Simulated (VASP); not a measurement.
Input of a VASP 6.6.1 run:

POSCAR

```
LiNbO3
1.0
    2.5871367056      1.4936840734      4.6584164779
   -2.5871367056      1.4936840734      4.6584164779
    0.0000000000     -2.9873681468      4.6584164779
Li Nb O
2 2 6
Direct
    0.3567743097      0.3567743097      0.3567743097
    0.6432256903      0.6432256903      0.6432256903
    0.1431766477      0.1431766477      0.1431766477
    0.8568233523      0.8568233523      0.8568233523
    0.5612318614      0.9551470047      0.2199156347
    0.2199156347      0.5612318614      0.9551470047
    0.9551470047      0.2199156347      0.5612318614
    0.4387681386      0.0448529953      0.7800843653
    0.7800843653      0.4387681386      0.0448529953
    0.0448529953      0.7800843653      0.4387681386
```

Contents of INCAR.step1:

```
SYSTEM = LiNbO3
ALGO = Normal ; EDIFF = 1E-4
ENCUT = 520 ; GGA = PE
ISMEAR = 0 ; LASPH = .TRUE.
LCHARG = .FALSE. ; LREAL = .FALSE.
LWAVE = .TRUE. ; NBANDS = 45
NELM = 100 ; PREC = Accurate
SIGMA = 0.02
```

The input INCAR.step2:

```
SYSTEM = LiNbO3
ALGO = Normal ; EDIFF = 1E-6
ENCUT = 520 ; ISIF = 2
ISMEAR = 0 ; ISTART = 1
LASPH = .TRUE. ; LCHARG = .TRUE.
LELF = .TRUE. ; LMIXTAU = .TRUE.
LREAL = .FALSE. ; LVHAR = .TRUE.
LWAVE = .FALSE. ; METAGGA = R2SCAN
NBANDS = 45 ; NELM = 100
PREC = Accurate ; SIGMA = 0.02
```

File KPOINTS:

```
k-points
0
G
  6 6 6
  0 0 0
```

Potentials or basis: VASP PAW PBE potentials, release 64 (Li_sv, Nb_sv, O).

Run with:

```bash
$ cat potpaw_PBE.64/Li_sv/POTCAR potpaw_PBE.64/Nb_sv/POTCAR potpaw_PBE.64/O/POTCAR > POTCAR
$ cp INCAR.step1 INCAR
$ mpirun -np 1 vasp_std > vasp.out
$ cp INCAR.step2 INCAR
$ mpirun -np 1 vasp_std > vasp.out
```

**Question.** Estimate the largest force.

**Answer.** 0.046 eV/Å.

**Question.** Estimate the band gap on the k mesh.

**Answer.** 4.41 eV.

Forces in eV/Å, atoms in the order of the input:
```
Li   0.000  0.000 -0.019
Li   0.000  0.000  0.019
Nb   0.000  0.000  0.004
Nb   0.000  0.000 -0.004
O   -0.001 -0.032  0.033
O    0.028  0.016  0.033
O   -0.028  0.017  0.033
O    0.001  0.032 -0.033
O   -0.028 -0.016 -0.033
O    0.028 -0.017 -0.033
```

Caveat: the PAW data sets were made with another functional, which shifts forces and pressure a little. A k mesh can miss the band edges.

Timing: the r2SCAN single point behind this (10 atoms in its input) needed 14 min on one MPI rank of AMD EPYC 7R13 (Zen 3). The host was shared with other jobs.
